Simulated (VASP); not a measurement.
# SnO in VASP: further runs

SnO is run at these levels: PBE+D3(BJ); tasks: single point.

All numbers are computed with VASP 6.6.1; they aren't measurements. Logs are shortened: lines on timing, memory, paths and dates and some standing lists are left out, and cuts for length are marked.

## Step 1: The cell of the first run

The cell holds a slab with vacuum, 8 atoms: a = 4.723 Å, b = 4.723 Å, c = 18.955 Å, α = 90.00°, β = 90.00°, γ = 90.00°.

## Step 2: Single point, PBE+D3(BJ) (layers slid over each other)

Input file INCAR:

```
SYSTEM = SnO
  PREC = Accurate
  ENCUT = 520
  EDIFF = 1E-6
  ISMEAR = 0
  SIGMA = 0.05
  LREAL = .False.
  LASPH = .True.
  NELM = 120
  ALGO = Normal
  ISIF = 2
  LWAVE = .False.
  LCHARG = .False.
  LDIPOL = .True.
  IDIPOL = 3
  DIPOL = 0.5 0.5 0.350
  GGA = PE
  IVDW = 12
  NBANDS = 50
  GGA_COMPAT = .False.
  NELMDL = -8
```

Input file KPOINTS:

```
Automatic mesh
0
Gamma
  7 7 1
  0 0 0
```

Input file POSCAR:

```
SnO
1.0
    4.7229721006      0.0000000000      0.0000000000
    0.0000000000      4.7229721006      0.0000000000
    0.0000000000      0.0000000000     18.9549999963
Sn O
4 4
Direct
    0.0000000000      0.0000000000      0.2565945661
    0.5000000000      0.5000000000      0.2565945661
   -0.3000000000      0.9000000000      0.4426932207
    0.2000000000      1.4000000000      0.4426932207
    0.0000000000      0.5000000000      0.2757847533
    0.5000000000      0.0000000000      0.2374043788
   -0.3000000000      1.4000000000      0.4618834080
    0.2000000000      0.9000000000      0.4235030335
```

Potentials or basis: VASP PAW PBE potentials, release 64 (Sn_d, O).

The run is started by

```sh
$ cat potpaw_PBE.64/Sn_d/POTCAR potpaw_PBE.64/O/POTCAR > POTCAR
$ mpirun -np 1 vasp_std > vasp.out
```

OUTCAR:

```text
SYSTEM = SnO
   PREC = Accurate
   ENCUT = 520
   EDIFF = 1E-6
   ISMEAR = 0
   LREAL = .False.
   LASPH = .True.
   NELM = 120
   ISIF = 2
   GGA = PE
   IVDW = 12
   NELMDL = -8
 IVDW          = 12

 ion  position               nearest neighbor table
   1  0.000  0.000  0.257-   5 2.39   5 2.39   6 2.39   6 2.39   2 3.34   2 3.34   2 3.34   2 3.34

   2  0.500  0.500  0.257-   5 2.39   5 2.39   6 2.39   6 2.39   1 3.34   1 3.34   1 3.34   1 3.34

   3  0.700  0.900  0.443-   8 2.39   8 2.39   7 2.39   7 2.39   4 3.34   4 3.34   4 3.34   4 3.34

   4  0.200  0.400  0.443-   8 2.39   8 2.39   7 2.39   7 2.39   3 3.34   3 3.34   3 3.34   3 3.34

   5  0.000  0.500  0.276-   1 2.39   2 2.39   1 2.39   2 2.39
   6  0.500  0.000  0.237-   1 2.39   2 2.39   2 2.39   1 2.39
   7  0.700  0.400  0.462-   3 2.39   4 2.39   3 2.39   4 2.39
   8  0.200  0.900  0.424-   3 2.39   4 2.39   4 2.39   3 2.39

  LATTYP: Found a simple tetragonal cell.
 ALAT       =     4.7229721006
 C/A-ratio  =     4.0133626862

  Lattice vectors:

 A1 = (   4.7229721006,   0.0000000000,   0.0000000000)
 A2 = (   0.0000000000,   4.7229721006,   0.0000000000)
 A3 = (   0.0000000000,   0.0000000000,  18.9549999963)

Analysis of symmetry for initial positions (statically):
=====================================================================
 Subroutine PRICEL returns:
 Original cell was already a primitive cell.

 Routine SETGRP: Setting up the symmetry group for a
 simple tetragonal supercell.

 Subroutine GETGRP returns: Found  2 space group operations
 (whereof  1 operations were pure point group operations)
 out of a pool of 16 trial point group operations.

The static configuration has the point symmetry C_1 .
 The point group associated with its full space group is S_2 .

Analysis of symmetry for dynamics (positions and initial velocities):
=====================================================================
 Subroutine PRICEL returns:
 Original cell was already a primitive cell.

 Routine SETGRP: Setting up the symmetry group for a
 simple tetragonal supercell.

 Subroutine GETGRP returns: Found  2 space group operations
 (whereof  1 operations were pure point group operations)
 out of a pool of 16 trial point group operations.

The dynamic configuration has the point symmetry C_1 .
 The point group associated with its full space group is S_2 .

 Subroutine INISYM returns: Found  2 space group operations
 (whereof  1 operations are pure point group operations),
 and found     1 'primitive' translations

----------------------------------------------------------------------------------------

                                     Primitive cell

  volume of cell :     422.8191

  direct lattice vectors                    reciprocal lattice vectors
     4.722972101  0.000000000  0.000000000     0.211731083  0.000000000  0.000000000
     0.000000000  4.722972101  0.000000000     0.000000000  0.211731083  0.000000000
     0.000000000  0.000000000 18.954999996     0.000000000  0.000000000  0.052756529

  length of vectors
     4.722972101  4.722972101 18.954999996     0.211731083  0.211731083  0.052756529

  position of ions in fractional coordinates (direct lattice)
     0.000000000  0.000000000  0.256594566
     0.500000000  0.500000000  0.256594566
     0.700000000  0.900000000  0.442693221
     0.200000000  0.400000000  0.442693221
     0.000000000  0.500000000  0.275784753
     0.500000000  0.000000000  0.237404379
     0.700000000  0.400000000  0.461883408
     0.200000000  0.900000000  0.423503033

  ion indices of the primitive-cell ions
   primitive index   ion index
                 1           1
                 2           2
                 3           3
                 4           4
                 5           5
                 6           6
                 7           7
                 8           8

----------------------------------------------------------------------------------------

 KPOINTS: Automatic mesh

Automatic generation of k-mesh.
 Grid dimensions read from file:
 generate k-points for:    7    7    1

 Generating k-lattice:

  Cartesian coordinates                     Fractional coordinates (reciprocal lattice)
     0.030247298  0.000000000  0.000000000     0.142857143  0.000000000  0.000000000
     0.000000000  0.030247298  0.000000000     0.000000000  0.142857143  0.000000000
     0.000000000  0.000000000  0.052756529     0.000000000  0.000000000  1.000000000

  Length of vectors
     0.030247298  0.030247298  0.052756529

  Shift w.r.t. Gamma in fractional coordinates (k-lattice)
     0.000000000  0.000000000  0.000000000

 Subroutine IBZKPT returns following result:
 ===========================================

 Found     25 irreducible k-points:

 Following reciprocal coordinates:
            Coordinates               Weight
  0.000000  0.000000  0.000000      1.000000
  0.142857  0.000000  0.000000      2.000000
  0.000000  0.142857  0.000000      2.000000
  0.285714  0.000000  0.000000      2.000000
  0.000000  0.285714  0.000000      2.000000
  0.428571  0.000000  0.000000      2.000000
[... 16 lines left out ...]
  0.285714  0.428571  0.000000      2.000000
  0.428571  0.428571  0.000000      2.000000
   k-points           NKPTS =     25   k-points in BZ     NKDIM =     25   number of bands    NBANDS=     50
   number of dos      NEDOS =    301   number of ions     NIONS =      8
   total plane-waves  NPLWV = 186624
   dimension x,y,z NGX =    36 NGY =   36 NGZ =  144
   dimension x,y,z NGXF=    72 NGYF=   72 NGZF=  288
   ions per type =               4   4
   NGX,Y,Z   is equivalent  to a cutoff of  12.67, 12.67, 12.63 a.u.
   NGXF,Y,Z  is equivalent  to a cutoff of  25.34, 25.34, 25.26 a.u.
 SYSTEM =  SnO
   PREC   = accura    normal or accurate (medium, high low for compatibility)
   ISTART =      0    job   : 0-new  1-cont  2-samecut
   ICHARG =      2    charge: 1-file 2-atom 10-const
   ISPIN  =      1    spin polarized calculation?
   LNONCOLLINEAR =      F non collinear calculations
   LSORBIT =      F    spin-orbit coupling
   LASPH  =      T    aspherical Exc in radial PAW
   ENCUT  =  520.0 eV  38.22 Ry    6.18 a.u.   8.78  8.78 35.24*2*pi/ulx,y,z
   NELM   =    120;   NELMIN=  2; NELMDL= -8     # of ELM steps
   EDIFF  = 0.1E-05   stopping-criterion for ELM
   LREAL  =      F    real-space projection
   EDIFFG = 0.1E-04   stopping-criterion for IOM
   NSW    =      0    number of steps for IOM
   IBRION =     -1    ionic relax: 0-MD 1-quasi-New 2-CG
   NFREE  =      0    steps in history (QN), initial steepest desc. (CG)
   ISIF   =      2    stress and relaxation
   ISYM   =      2    0-nonsym 1-usesym 2-fastsym
   POTIM  = 0.5000    time-step for ionic-motion
   TEBEG  =    0.0;   TEEND  =   0.0 temperature during run
   PSTRESS=    0.0 pullay stress
   NELECT =      80.0000    total number of electrons
   NUPDOWN=      -1.0000    fix difference up-down
   EMIN   =  10.00;   EMAX   =-10.00  energy-range for DOS
   EFERMI =   0.00;   METHOD = LEGACY
   ISMEAR =     0;   SIGMA  =   0.05  broadening in eV -4-tet -1-fermi 0-gaus
   EFERMI_NEDOS =   21; number of points for ismear=-14 and -15
   IALGO  =     38    algorithm
   IMIX   =      4    mixing-type and parameters
     AMIX     =   0.40;   BMIX     =  1.00
     AMIX_MAG =   1.60;   BMIX_MAG =  1.00
  volume/ion in A,a.u.               =      52.85       356.67
  Fermi-wavevector in a.u.,A,eV,Ry     =   0.939839  1.776038 12.017982  0.883297
  Thomas-Fermi vector in A             =   2.067191
   LORBIT       =      0    0 simple, 1 ext, 2 COOP (PROOUT), +10 PAW based schemes
   GGA     = PE    functional components
   LHFCALC =     F    Hartree Fock is set to
   AEXX    =    0.0000 exact exchange contribution
   IVDW    =    12    specifies the selected vdW correction
   LEPSILON=     F    determine dielectric tensor
   LRPA    =     F    only Hartree local field effects (RPA)
 non-spin polarized calculation
 Gauss-broadening in eV      SIGMA  =   0.05
  energy-cutoff  :      520.00
  volume of cell :      422.82
 maximum number of plane-waves:     11423
   NGX = 17   NGY = 17   NGZ = 71

 dipolmoment           0.000000      0.000000     -0.000001 electrons x Angstroem

 number of electron      79.9999994 magnetization

 dipolmoment           0.000000      0.000000      0.000001 electrons x Angstroem

 Free energy of the ion-electron system (eV)
  ---------------------------------------------------
  ext. energy  EPLUGINS =         0.00000000
  ---------------------------------------------------
  free energy    TOTEN  =       -40.27304400 eV

  energy without entropy =      -40.26922816  energy(sigma->0) =      -40.27113608

 E-fermi :   0.1553     XC(G=0):  -4.1980

 val. band max:        0.1391878701   @ k =  -0.2857   0.2857   0.0000
 cond. band min:       0.1583219681   @ k =  -0.4286   0.2857   0.0000
 fundamental gap:      0.0191340981
 Fermi energy:         0.1553497175

 k-point     1 :       0.0000    0.0000    0.0000
  band No.  band energies     occupation
      1     -22.0069      2.00000
      2     -22.0055      2.00000
      3     -21.9691      2.00000
      4     -21.9671      2.00000
      5     -21.8293      2.00000
      6     -21.8292      2.00000
[... 42 lines left out ...]
     49       4.9186      0.00000
     50       4.9389      0.00000

 k-point     2 :       0.1429    0.0000    0.0000
  band No.  band energies     occupation
      1     -21.9822      2.00000
      2     -21.9805      2.00000
      3     -21.9574      2.00000
      4     -21.9541      2.00000
      5     -21.8204      2.00000
      6     -21.8199      2.00000
[... 1158 lines left out ...]
 k-point    24 :       0.4286    0.4286    0.0000
  band No.  band energies     occupation
      1     -21.8819      2.00000
      2     -21.8804      2.00000
      3     -21.8535      2.00000
      4     -21.8501      2.00000
      5     -21.8356      2.00000
      6     -21.8302      2.00000
[... 42 lines left out ...]
     49       5.3741      0.00000
     50       5.4820      0.00000

 [... further k-points ...]

------------------------ aborting loop because EDIFF is reached ----------------------------------------

 vacuum level on the upper side and lower side of the slab       (xc-potential included)        -0.117        -0.118

 Edisp (eV)   -1.16899

 E8    (eV) :    -0.5277

  FORCE on cell =-STRESS in cart. coord.  units (eV):
  Direction    XX          YY          ZZ          XY          YZ          ZX
  --------------------------------------------------------------------------------------
  -------------------------------------------------------------------------------------
  Total      -0.86479    -1.58285    -2.26877    -0.58504     0.31587     0.31471
  in kB      -3.27692    -5.99784    -8.59699    -2.21686     1.19693     1.19253
  external pressure =       -5.96 kB  Pullay stress =        0.00 kB

 VOLUME and BASIS-vectors are now :
 -----------------------------------------------------------------------------
  energy-cutoff  :      520.00
  volume of cell :      422.82
      direct lattice vectors                 reciprocal lattice vectors
     4.722972101  0.000000000  0.000000000     0.211731083  0.000000000  0.000000000
     0.000000000  4.722972101  0.000000000     0.000000000  0.211731083  0.000000000
     0.000000000  0.000000000 18.954999996     0.000000000  0.000000000  0.052756529

 POSITION                                       TOTAL-FORCE (eV/Angst)
 -----------------------------------------------------------------------------------
      0.00000      0.00000      4.86375         0.033752     -0.054685      0.376612
      2.36149      2.36149      4.86375         0.037967      0.033821      0.404655
      3.30608      4.25067      8.39125        -0.037967     -0.033821     -0.404655
      0.94459      1.88919      8.39125        -0.033752      0.054685     -0.376612
      0.00000      2.36149      5.22750        -0.065096     -0.102203     -0.147231
      2.36149      0.00000      4.50000        -0.090942      0.010929     -0.052377
      3.30608      1.88919      8.75500         0.090942     -0.010929      0.052377
      0.94459      4.25067      8.02750         0.065096      0.102203      0.147231
 -----------------------------------------------------------------------------------
    total drift:                               -0.000058      0.000055      0.000462

  FREE ENERGIE OF THE ION-ELECTRON SYSTEM (eV)
  ---------------------------------------------------
  free  energy   TOTEN  =       -41.4420376976 eV

  energy  without entropy=      -41.4382218586  energy(sigma->0) =      -41.44012978

 vacuum level on the upper side and lower side of the slab         3.459         3.458
```

Wall time 19 min (1 thread of Oxide Virtual Turin-like, shared host); peak memory 0.63 GiB.

Results:

| Item | Value |
| --- | --- |
| Free energy | -41.4420 eV |
| Largest force | 0.408 eV/Å |
| Band gap on the k mesh | zero (bands 40 and 41 overlap by 0.08 eV) |
| Dispersion energy per atom | -0.146 eV |

Forces in eV/Å, atoms in the order of the input:
```
Sn   0.034 -0.055  0.377
Sn   0.038  0.034  0.405
Sn  -0.038 -0.034 -0.405
Sn  -0.034  0.055 -0.377
O   -0.065 -0.102 -0.147
O   -0.091  0.011 -0.052
O    0.091 -0.011  0.052
O    0.065  0.102  0.147
```

Levels at points of the mesh, in eV from the Fermi level:
```csv
k point,band 38,band 39,band 40,band 41,band 42,band 43
"(0.00, 0.00, 0.00)",-3.62,-2.84,-2.59,0.55,1.37,1.68
```

Caveat: the cell differs from its parent crystal (layers slid over each other); spin-orbit coupling is left out, which moves the levels of the heavy elements.

## Step 3: Single point, PBE+D3(BJ) (layers slid over each other)

Input file INCAR:

```
PREC = Accurate
ENCUT = 520
EDIFF = 1E-6
ISMEAR = 0
SIGMA = 0.05
LREAL = F
LASPH = T
NELM = 120
ALGO = Normal
ISIF = 2
LWAVE = F
LCHARG = F
LDIPOL = T
IDIPOL = 3
DIPOL = 0.5 0.5 0.350
GGA = PE
IVDW = 12
NBANDS = 50
GGA_COMPAT = F
NELMDL = -8
```

Input file KPOINTS:

```
regular mesh
0
Gamma
  7 7 1
```

Input file POSCAR:

```
SnO
1.0
    4.7229721006      0.0000000000      0.0000000000
    0.0000000000      4.7229721006      0.0000000000
    0.0000000000      0.0000000000     18.9549999963
Sn O
4 4
Direct
    0.0000000000      0.0000000000      0.2565945661
    0.5000000000      0.5000000000      0.2565945661
   -0.4000000000      0.7000000000      0.4426932207
    0.1000000000      1.2000000000      0.4426932207
    0.0000000000      0.5000000000      0.2757847533
    0.5000000000      0.0000000000      0.2374043788
   -0.4000000000      1.2000000000      0.4618834080
    0.1000000000      0.7000000000      0.4235030335
```

Potentials or basis: VASP PAW PBE potentials, release 64 (Sn_d, O).

The run is started by

```sh
$ cat potpaw_PBE.64/Sn_d/POTCAR potpaw_PBE.64/O/POTCAR > POTCAR
$ mpirun -np 1 vasp_std > vasp.out
```

Wall time 18 min (1 thread of Oxide Virtual Turin-like, shared host); peak memory 0.63 GiB.

The run converged. Its results:

- Free energy: -41.2462 eV
- Largest force: 0.720 eV/Å
- Band gap on the k mesh: zero (bands 40 and 41 overlap by 0.30 eV)
- Dispersion energy per atom: -0.146 eV

Forces in eV/Å, atoms in the order of the input:
```
Sn   0.035 -0.024  0.347
Sn   0.021  0.077  0.454
Sn  -0.021 -0.077 -0.454
Sn  -0.035  0.024 -0.347
O   -0.126 -0.311 -0.637
O   -0.004  0.075  0.086
O    0.004 -0.075 -0.086
O    0.126  0.311  0.637
```

Levels at points of the mesh, in eV from the Fermi level:
```csv
k point,band 38,band 39,band 40,band 41,band 42,band 43
"(0.00, 0.00, 0.00)",-3.50,-2.81,-2.12,0.56,1.49,1.66
```

Caveat: the cell differs from its parent crystal (layers slid over each other); spin-orbit coupling is left out, which moves the levels of the heavy elements.

The gap in the log of VASP goes by the Fermi energy; the results here count the filled bands.